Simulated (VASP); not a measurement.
Set up this calculation in VASP 6.6.1, as the native input.

| Property | Result |
| --- | --- |
| Task | single point |
| Functional | PBE |
| Potentials or basis | VASP PAW PBE potentials, release 64 (Al, Ga_d, Sb) |
| Cutoff | 500 eV |
| k mesh | 4 × 4 × 3 |
| Occupations | gaussian, width 0.2 eV |
| Spin | no spin polarisation |
| Dipole correction | no |
| Further INCAR settings | ALGO = Normal; EDIFF = 1e-06; NBANDS = 35 |

The structure of AlGa3Sb2 lies in POSCAR:

```
AlGa3Sb2
1.0
    5.4924880082      0.0000000000      0.0000000000
   -2.7462440041      4.7566341451      0.0000000000
    0.0000000000      0.0000000000      7.9702762601
Al Ga Sb
1 3 2
Direct
    0.0000000000      0.0000000000      0.0000000000
    0.5003693078      0.0000000000      0.0000000000
    0.0000000000      0.5003693078      0.0000000000
    0.4996306922      0.4996306922      0.0000000000
    0.0000000000      0.0000000000      0.6653442822
    0.0000000000      0.0000000000      0.3346557178
```

The cell was generated, and may not be a known phase.

One way to write it, as run:

INCAR

```
PREC     = Accurate       # precision mode
ENCUT    = 500            # plane-wave cutoff, eV
EDIFF    = 1E-6           # SCF threshold, eV
ISMEAR   = 0              # smearing method
SIGMA    = 0.2            # smearing width, eV
LREAL    = F              # projectors in reciprocal space
LASPH    = T              # aspherical terms in the spheres
NELM     = 120            # most SCF steps
ALGO     = Normal         # electronic algorithm
ISIF     = 2              # what is computed and relaxed
LWAVE    = F              # write WAVECAR
LCHARG   = F              # write CHGCAR
GGA      = PE             # functional
NBANDS   = 35             # bands
GGA_COMPAT= F
```

KPOINTS

```
regular mesh
0
Gamma
  4 4 3
```

Potentials or basis: VASP PAW PBE potentials, release 64 (Al, Ga_d, Sb).

Run with:

```bash
$ cat potpaw_PBE.64/Al/POTCAR potpaw_PBE.64/Ga_d/POTCAR potpaw_PBE.64/Sb/POTCAR > POTCAR
$ mpirun -np 1 vasp_std > vasp.out
```

It gave:

```
Pressure               : 0.4 GPa
Largest force          : 0.022 eV/Å
Band gap on the k mesh : zero (bands 26 and 27 overlap by 1.70 eV)
```

Caveat: spin-orbit coupling is left out, which moves the levels of the heavy elements.

Run time: 62 s on 1 thread of Intel Xeon 8481C (shared host), peak memory 0.31 GiB.
